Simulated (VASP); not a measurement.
# MgSe (l) (F-43m) in VASP: a series of runs

The runs below take MgSe (l) through single point, with LDA.

Everything below comes from runs of VASP 6.6.1. Logs are shortened: lines on timing, memory, paths and dates and some standing lists are left out, and cuts for length are marked.

**1. The cell of the first run**

Symmetry: F-43m, No. 216, cubic system. The conventional cell has a = 5.938 Å, b = 5.938 Å, c = 5.938 Å, α = 90.00°, β = 90.00°, γ = 90.00°. Mg (site symmetry -43m) has 4 Se at 2.57 Å within 3.4 Å. Se (site symmetry -43m) has 4 Mg at 2.57 Å within 3.4 Å.

**2. Single point, LDA**

The input, INCAR:

```
SYSTEM = MgSe
PREC     = Accurate       ! precision mode
ENCUT    = 600            ! plane-wave cutoff, eV
EDIFF    = 1E-6           ! SCF threshold, eV
ISMEAR   = 0              ! smearing method
SIGMA    = 0.1            ! smearing width, eV
LREAL    = .False.        ! projectors in reciprocal space
LASPH    = .True.         ! aspherical terms in the spheres
NELM     = 120            ! most SCF steps
ALGO     = Normal         ! electronic algorithm
ISIF     = 2              ! what is computed and relaxed
LWAVE    = .False.        ! write WAVECAR
LCHARG   = .False.        ! write CHGCAR
NBANDS   = 11             ! bands
GGA_COMPAT= .False.
```

The input, KPOINTS:

```
Automatic mesh
0
Gamma
  6 6 6
  0 0 0
```

The input, POSCAR:

```
MgSe
1.0
    0.0000000000      2.9689276900      2.9689276900
    2.9689276900      0.0000000000      2.9689276900
    2.9689276900      2.9689276900      0.0000000000
Mg Se
1 1
Direct
    0.0000000000      0.0000000000      0.0000000000
    0.2500000000      0.2500000000      0.2500000000
```

Potentials or basis: VASP PAW LDA potentials, release 64 (Mg, Se).

The run is started by

```console
> cat potpaw_LDA.64/Mg/POTCAR potpaw_LDA.64/Se/POTCAR > POTCAR
> mpirun -np 1 vasp_std > vasp.out
```

OUTCAR:

```text
SYSTEM = MgSe
   PREC = Accurate
   ENCUT = 600
   EDIFF = 1E-6
   ISMEAR = 0
   LREAL = .False.
   LASPH = .True.
   NELM = 120
   ISIF = 2

 ion  position               nearest neighbor table
   1  0.000  0.000  0.000-   2 2.57   2 2.57   2 2.57   2 2.57
   2  0.250  0.250  0.250-   1 2.57   1 2.57   1 2.57   1 2.57

  LATTYP: Found a face centered cubic cell.
 ALAT       =     5.9378553800

  Lattice vectors:

 A1 = (   0.0000000000,   2.9689276900,   2.9689276900)
 A2 = (   2.9689276900,   0.0000000000,   2.9689276900)
 A3 = (   2.9689276900,   2.9689276900,   0.0000000000)

Analysis of symmetry for initial positions (statically):
[... 5 lines left out ...]
 face centered cubic supercell.

 Subroutine GETGRP returns: Found 24 space group operations
 (whereof 24 operations were pure point group operations)
 out of a pool of 48 trial point group operations.

The static configuration has the point symmetry T_d .

Analysis of symmetry for dynamics (positions and initial velocities):
[... 5 lines left out ...]
 face centered cubic supercell.

 Subroutine GETGRP returns: Found 24 space group operations
 (whereof 24 operations were pure point group operations)
 out of a pool of 48 trial point group operations.

The dynamic configuration has the point symmetry T_d .

 Subroutine INISYM returns: Found 24 space group operations
 (whereof 24 operations are pure point group operations),
 and found     1 'primitive' translations

----------------------------------------------------------------------------------------

                                     Primitive cell

  volume of cell :      52.3394

  direct lattice vectors                    reciprocal lattice vectors
     0.000000000  2.968927690  2.968927690    -0.168410973  0.168410973  0.168410973
     2.968927690  0.000000000  2.968927690     0.168410973 -0.168410973  0.168410973
     2.968927690  2.968927690  0.000000000     0.168410973  0.168410973 -0.168410973

  length of vectors
     4.198697805  4.198697805  4.198697805     0.291696361  0.291696361  0.291696361

  position of ions in fractional coordinates (direct lattice)
     0.000000000  0.000000000  0.000000000
     0.250000000  0.250000000  0.250000000

  ion indices of the primitive-cell ions
   primitive index   ion index
                 1           1
                 2           2

----------------------------------------------------------------------------------------

 KPOINTS: Automatic mesh

Automatic generation of k-mesh.
 Grid dimensions read from file:
 generate k-points for:    6    6    6

 Generating k-lattice:

  Cartesian coordinates                     Fractional coordinates (reciprocal lattice)
    -0.028068495  0.028068495  0.028068495     0.166666667  0.000000000  0.000000000
     0.028068495 -0.028068495  0.028068495     0.000000000  0.166666667  0.000000000
     0.028068495  0.028068495 -0.028068495     0.000000000  0.000000000  0.166666667

  Length of vectors
     0.048616060  0.048616060  0.048616060

  Shift w.r.t. Gamma in fractional coordinates (k-lattice)
     0.000000000  0.000000000  0.000000000

 Subroutine IBZKPT returns following result:
 ===========================================

 Found     16 irreducible k-points:

 Following reciprocal coordinates:
            Coordinates               Weight
  0.000000  0.000000  0.000000      1.000000
  0.166667  0.000000  0.000000      8.000000
  0.333333  0.000000  0.000000      8.000000
  0.500000  0.000000  0.000000      4.000000
  0.166667  0.166667  0.000000      6.000000
  0.333333  0.166667  0.000000     24.000000
[... 8 lines left out ...]
 -0.333333  0.333333  0.166667     24.000000
 -0.333333  0.500000  0.166667     12.000000
   k-points           NKPTS =     16   k-points in BZ     NKDIM =     16   number of bands    NBANDS=     11
   number of dos      NEDOS =    301   number of ions     NIONS =      2
   total plane-waves  NPLWV =  46656
   dimension x,y,z NGX =    36 NGY =   36 NGZ =   36
   dimension x,y,z NGXF=    72 NGYF=   72 NGZF=   72
   ions per type =               1   1
   NGX,Y,Z   is equivalent  to a cutoff of  14.25, 14.25, 14.25 a.u.
   NGXF,Y,Z  is equivalent  to a cutoff of  28.51, 28.51, 28.51 a.u.
 SYSTEM =  MgSe
   PREC   = accura    normal or accurate (medium, high low for compatibility)
   ISTART =      0    job   : 0-new  1-cont  2-samecut
   ICHARG =      2    charge: 1-file 2-atom 10-const
   ISPIN  =      1    spin polarized calculation?
   LNONCOLLINEAR =      F non collinear calculations
   LSORBIT =      F    spin-orbit coupling
   LASPH  =      T    aspherical Exc in radial PAW
   ENCUT  =  600.0 eV  44.10 Ry    6.64 a.u.   8.39  8.39  8.39*2*pi/ulx,y,z
   NELM   =    120;   NELMIN=  2; NELMDL= -5     # of ELM steps
   EDIFF  = 0.1E-05   stopping-criterion for ELM
   LREAL  =      F    real-space projection
   EDIFFG = 0.1E-04   stopping-criterion for IOM
   NSW    =      0    number of steps for IOM
   IBRION =     -1    ionic relax: 0-MD 1-quasi-New 2-CG
   NFREE  =      0    steps in history (QN), initial steepest desc. (CG)
   ISIF   =      2    stress and relaxation
   ISYM   =      2    0-nonsym 1-usesym 2-fastsym
   POTIM  = 0.5000    time-step for ionic-motion
   TEBEG  =    0.0;   TEEND  =   0.0 temperature during run
   PSTRESS=    0.0 pullay stress
   NELECT =       8.0000    total number of electrons
   NUPDOWN=      -1.0000    fix difference up-down
   EMIN   =  10.00;   EMAX   =-10.00  energy-range for DOS
   EFERMI =   0.00;   METHOD = LEGACY
   ISMEAR =     0;   SIGMA  =   0.10  broadening in eV -4-tet -1-fermi 0-gaus
   EFERMI_NEDOS =   21; number of points for ismear=-14 and -15
   IALGO  =     38    algorithm
   IMIX   =      4    mixing-type and parameters
     AMIX     =   0.40;   BMIX     =  1.00
     AMIX_MAG =   1.60;   BMIX_MAG =  1.00
  volume/ion in A,a.u.               =      26.17       176.60
  Fermi-wavevector in a.u.,A,eV,Ry     =   0.875310  1.654096 10.424342  0.766168
  Thomas-Fermi vector in A             =   1.994963
   LORBIT       =      0    0 simple, 1 ext, 2 COOP (PROOUT), +10 PAW based schemes
   GGA     = CA    functional components
   LHFCALC =     F    Hartree Fock is set to
   AEXX    =    0.0000 exact exchange contribution
   IVDW    =     0    specifies the selected vdW correction
   LEPSILON=     F    determine dielectric tensor
   LRPA    =     F    only Hartree local field effects (RPA)
 non-spin polarized calculation
 Gauss-broadening in eV      SIGMA  =   0.10
  energy-cutoff  :      600.00
  volume of cell :       52.34
 maximum number of plane-waves:      1807
 NGX is ok and might be reduce to    36
   NGX = 17   NGY = 17   NGZ = 17

 number of electron       8.0000000 magnetization

 Free energy of the ion-electron system (eV)
  ---------------------------------------------------
  ext. energy  EPLUGINS =         0.00000000
  ---------------------------------------------------
  free energy    TOTEN  =        -8.45898430 eV

  energy without entropy =       -8.45898430  energy(sigma->0) =       -8.45898430

 E-fermi :   1.1035     XC(G=0):  -8.5333

 val. band max:        0.5983664007   @ k =   0.0000   0.0000   0.0000
 cond. band min:       3.0164961540   @ k =   0.0000   0.0000   0.0000
 fundamental gap:      2.4181297533
 Fermi energy:         1.1035135132

 k-point     1 :       0.0000    0.0000    0.0000
  band No.  band energies     occupation
      1     -11.0596      2.00000
      2       0.5984      2.00000
      3       0.5984      2.00000
      4       0.5984      2.00000
      5       3.0165      0.00000
      6       7.5930      0.00000
      7       7.5930      0.00000
      8       7.5930      0.00000
      9      10.8484      0.00000
     10      10.8484      0.00000
     11      11.9993      0.00000

 k-point     2 :       0.1667    0.0000    0.0000
  band No.  band energies     occupation
      1     -10.9320      2.00000
      2      -0.6289      2.00000
      3       0.4948      2.00000
      4       0.4948      2.00000
      5       4.1324      0.00000
      6       7.3875      0.00000
      7       7.8484      0.00000
      8       7.8484      0.00000
      9      10.1210      0.00000
     10      10.1210      0.00000
     11      11.7647      0.00000

 k-point     3 :       0.3333    0.0000    0.0000
  band No.  band energies     occupation
      1     -10.6508      2.00000
      2      -2.0944      2.00000
      3       0.3093      2.00000
      4       0.3093      2.00000
      5       4.6948      0.00000
      6       7.6648      0.00000
      7       7.6648      0.00000
      8       8.1322      0.00000
      9      10.9656      0.00000
     10      10.9656      0.00000
     11      11.1249      0.00000

 k-point     4 :       0.5000    0.0000    0.0000
  band No.  band energies     occupation
      1     -10.4939      2.00000
      2      -2.6809      2.00000
      3       0.2254      2.00000
      4       0.2254      2.00000
      5       4.6347      0.00000
      6       7.4118      0.00000
      7       7.4118      0.00000
      8       8.5967      0.00000
      9      11.9397      0.00000
     10      13.3629      0.00000
     11      13.3629      0.00000
[... 127 lines left out ...]
 k-point    14 :       0.5000    0.3333    0.1667
  band No.  band energies     occupation
      1     -10.4594      2.00000
      2      -2.0335      2.00000
      3      -0.8318      2.00000
      4      -0.1755      2.00000
      5       5.6556      0.00000
      6       6.6910      0.00000
      7       7.2787      0.00000
      8       9.6350      0.00000
      9      10.4105      0.00000
     10      12.7321      0.00000
     11      14.2167      0.00000

 k-point    15 :      -0.3333    0.3333    0.1667
  band No.  band energies     occupation
      1     -10.3531      2.00000
      2      -2.1346      2.00000
      3      -1.1946      2.00000
      4      -0.3895      2.00000
      5       5.7928      0.00000
      6       6.6871      0.00000
      7       8.2881      0.00000
      8       9.1258      0.00000
      9      10.5239      0.00000
     10      12.5641      0.00000
     11      14.1703      0.00000

 k-point    16 :      -0.3333    0.5000    0.1667
  band No.  band energies     occupation
      1     -10.3050      2.00000
      2      -2.1138      2.00000
      3      -1.0733      2.00000
      4      -0.7696      2.00000
      5       5.0169      0.00000
      6       6.5855      0.00000
      7       8.9045      0.00000
      8       9.3204      0.00000
      9      11.8479      0.00000
     10      13.3913      0.00000
     11      14.0684      0.00000

------------------------ aborting loop because EDIFF is reached ----------------------------------------

  FORCE on cell =-STRESS in cart. coord.  units (eV):
  Direction    XX          YY          ZZ          XY          YZ          ZX
  --------------------------------------------------------------------------------------
  -------------------------------------------------------------------------------------
  Total       -0.5694989     -0.5694989     -0.5694989      0.0000000      0.0000000     -0.0000000
  in kB      -17.4330983    -17.4330983    -17.4330983      0.0000000      0.0000000     -0.0000000
  external PRESSURE =     -17.4330983 kB  Pullay stress =       0.0000000 kB

 VOLUME and BASIS-vectors are now :
 -----------------------------------------------------------------------------
  energy-cutoff  :      600.00
  volume of cell :       52.34
      direct lattice vectors                 reciprocal lattice vectors
     0.000000000  2.968927690  2.968927690    -0.168410973  0.168410973  0.168410973
     2.968927690  0.000000000  2.968927690     0.168410973 -0.168410973  0.168410973
     2.968927690  2.968927690  0.000000000     0.168410973  0.168410973 -0.168410973

 POSITION                                       TOTAL-FORCE (eV/Angst)
 -----------------------------------------------------------------------------------
      0.00000      0.00000      0.00000         0.000000      0.000000      0.000000
      1.48446      1.48446      1.48446        -0.000000     -0.000000     -0.000000
 -----------------------------------------------------------------------------------
    total drift:                                0.000000      0.000000      0.000000

  FREE ENERGIE OF THE ION-ELECTRON SYSTEM (eV)
  ---------------------------------------------------
  free  energy   TOTEN  =        -8.4589842952 eV

  energy  without entropy=       -8.4589842952  energy(sigma->0) =       -8.45898430
```

Wall time 11 s (1 thread of Intel Xeon 6975P-C (Granite Rapids), shared host); peak memory 0.17 GiB.

Results:

- Free energy: -8.4590 eV
- Pressure: -1.7 GPa
- Band gap on the k mesh: 2.42 eV, direct

Levels at points of the mesh, in eV from the valence-band top:
```tsv
k point	band 1	band 2	band 3	band 4	band 5	band 6	band 7	band 8	band 9
(0.00, 0.00, 0.00)	-11.66	0.00	0.00	0.00	2.42	6.99	6.99	6.99	10.25
(0.50, 0.00, 0.00)	-11.09	-3.28	-0.37	-0.37	4.04	6.81	6.81	8.00	11.34
(0.50, 0.50, 0.00)	-10.91	-3.00	-1.13	-1.13	3.26	4.73	10.52	11.08	11.08
```

**3. Single point, LDA**

This run uses another cell than the first one, of 25.30 Å³/atom, 0.967 times its volume.

The input, INCAR:

```
SYSTEM = MgSe
PREC = Accurate ; ENCUT = 600
EDIFF = 1E-6 ; ISMEAR = 0
SIGMA = 0.02 ; LREAL = .FALSE.
LASPH = .TRUE. ; NELM = 120
ALGO = Normal ; ISIF = 2
LWAVE = .FALSE. ; LCHARG = .FALSE.
GGA = CA ; NBANDS = 11
GGA_COMPAT = .FALSE.
```

The input, KPOINTS:

```
Automatic mesh
0
G
  8 8 8
  0 0 0
```

The input, POSCAR:

```
MgSe
1.0
    0.0000000000      2.9356600671      2.9356600671
    2.9356600671      0.0000000000      2.9356600671
    2.9356600671      2.9356600671      0.0000000000
Mg Se
1 1
Direct
    0.0000000000      0.0000000000      0.0000000000
    0.2500000000      0.2500000000      0.2500000000
```

Potentials or basis: VASP PAW LDA potentials, release 64 (Mg, Se).

The run is started by

```console
> cat potpaw_LDA.64/Mg/POTCAR potpaw_LDA.64/Se/POTCAR > POTCAR
> mpirun -np 1 vasp_std > vasp.out
```

It took 16 s on 1 thread of Intel Xeon 6975P-C (Granite Rapids), shared host; peak memory 0.17 GiB.

Results (log left out):

* Free energy: -8.4706 eV
* Pressure: -0.2 GPa
* Band gap on the k mesh: 2.57 eV, direct

Levels at points of the mesh, in eV from the valence-band top:
| k point | band 1 | band 2 | band 3 | band 4 | band 5 | band 6 | band 7 | band 8 | band 9 |
| --- | --- | --- | --- | --- | --- | --- | --- | --- | --- |
| (0.00, 0.00, 0.00) | -11.77 | 0.00 | 0.00 | 0.00 | 2.57 | 7.08 | 7.08 | 7.08 | 10.33 |
| (0.50, 0.00, 0.00) | -11.16 | -3.40 | -0.39 | -0.39 | 4.15 | 6.86 | 6.86 | 8.13 | 11.59 |
| (0.50, 0.50, 0.00) | -10.96 | -3.10 | -1.18 | -1.18 | 3.23 | 4.78 | 10.83 | 11.33 | 11.33 |
